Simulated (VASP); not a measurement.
A run of VASP 6.6.1:

The input INCAR:

```
PREC = Accurate ; ENCUT = 400
EDIFF = 1E-8 ; ISMEAR = -1
SIGMA = 0.05 ; LREAL = False
LASPH = True ; NELM = 120
ALGO = Normal ; ISIF = 2
LWAVE = False ; LCHARG = False
LEFG = True ; NBANDS = 13
GGA_COMPAT = False
```

Contents of KPOINTS:

```
Automatic mesh
0
Gamma
  14 14 14
```

POSCAR

```
W
1.0
   -0.0406000000      2.0097000000      2.0097000000
    2.0097000000     -0.0406000000      2.0097000000
    2.0097000000      2.0097000000     -0.0406000000
W
1
Direct
    0.0000000000      0.0000000000      0.0000000000
```

Potentials or basis: VASP PAW LDA potentials, release 64 (W_sv).

Launch:

```sh
$ cat potpaw_LDA.64/W_sv/POTCAR > POTCAR
$ mpirun -np 1 vasp_std > vasp.out
```

Hardware: 1 thread of Intel Xeon 8481C, with other jobs on the host.

How long does it take, and how much memory?

It took 22 s on 1 thread of Intel Xeon 8481C (shared host), peak memory 0.15 GiB. Counts: scf iterations 12, k points 288.
